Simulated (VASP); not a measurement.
ZnS: single point with r2SCANh

Crystal: ZnS.

```
Zn S
1.0
     0.00000    2.64684    2.64684
     2.64684    0.00000    2.64684
     2.64684    2.64684    0.00000
Zn S
1 1
Direct
  0.75000 0.75000 0.75000
  0.00000 0.00000 0.00000
```

```yaml
Program: VASP 6.6.1
Task: single point
Functional: r2SCANh
Potentials_or_basis: VASP PAW PBE potentials, release 64 (Zn, S)
Cutoff: 520 eV
k_mesh: 5 × 5 × 5
Occupations: fermi-dirac, width 0.05 eV
Spin: no spin polarisation
```

* Pressure: 4.9 GPa
* Band gap on the k mesh: 3.66 eV

Levels at points of the mesh, in eV from the valence-band top:
| k point | band 6 | band 7 | band 8 | band 9 | band 10 | band 11 | band 12 | band 13 |
| --- | --- | --- | --- | --- | --- | --- | --- | --- |
| (0.00, 0.00, 0.00) | -6.77 | 0.00 | 0.00 | 0.00 | 3.66 | 7.59 | 7.59 | 7.59 |

Run time: 38 min on 1 thread of Intel(R) Xeon(R) Platinum 8375C CPU @ 2.90GHz (Ice Lake), on a shared host, peak memory 0.17 GiB.

Caveat: the cell stands under pressure; the PAW data sets were made with another functional, which shifts forces and pressure a little.
